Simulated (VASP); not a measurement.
CuAu3:

```xyz
4
Lattice="4.3400 0.0000 0.0000 0.0000 4.3400 0.0000 0.0000 0.0000 4.3400" Properties=species:S:1:pos:R:3 pbc="T T T"
Cu    0.0000    0.0000    0.0000
Au    2.1700    0.0000    0.0000
Au    0.0000    0.0000    2.1700
Au    0.0000    2.1700    0.0000
```

| Quantity | Value |
| --- | --- |
| Program | VASP 6.6.1 |
| Task | relaxation of cell and atoms |
| Functional | PBEsol |
| Potentials or basis | VASP PAW PBE potentials, release 64 (Cu, Au) |
| Cutoff | 600 eV |
| k mesh | 11 × 11 × 11 |
| Occupations | fermi-dirac, width 0.05 eV |
| Spin | no spin polarisation |

At the start: pressure 31.7 GPa; volume 20.44 Å³/atom.

Question: Where does the relaxation end?

Answer: Over 5 steps the energy falls by 453.8 meV/atom and the volume is 26.40 Å³/atom (+29.2 %); space group Pm-3m (No. 221, to 0.1 Å) before and after.

The path:
| step | energy change (eV) | largest force (eV/Å) | pressure (GPa) | volume (Å³) |
| --- | --- | --- | --- | --- |
| 1 | 0.0000 | 0.0000 | 31.73 | 81.75 |
| 2 | -0.6807 | 0.0000 | -7.93 | 139.58 |
| 3 | -1.8138 | 0.0000 | -0.50 | 106.70 |
| 4 | -1.8150 | 0.0000 | -0.21 | 106.15 |
| 5 | -1.8152 | 0.0000 | 0.10 | 105.62 |

Final structure:
```xyz
4
Lattice="4.7269 0.0000 0.0000 0.0000 4.7269 0.0000 0.0000 0.0000 4.7269" Properties=species:S:1:pos:R:3 pbc="T T T"
Cu    0.0000    0.0000    0.0000
Au    2.3634    0.0000    0.0000
Au    0.0000    0.0000    2.3634
Au    0.0000    2.3634    0.0000
```

Caveat: the volume moved by over 15 % at a fixed basis, so the end points are rough; the PAW data sets were made with another functional, which shifts forces and pressure a little.

Run time: the PBEsol cell relaxation behind this (4 atoms in its input) took 19 min on one MPI rank of virtual AMD Turin. Launch command: `mpirun -np 1 vasp_std > vasp.out`. The host was shared with other jobs.
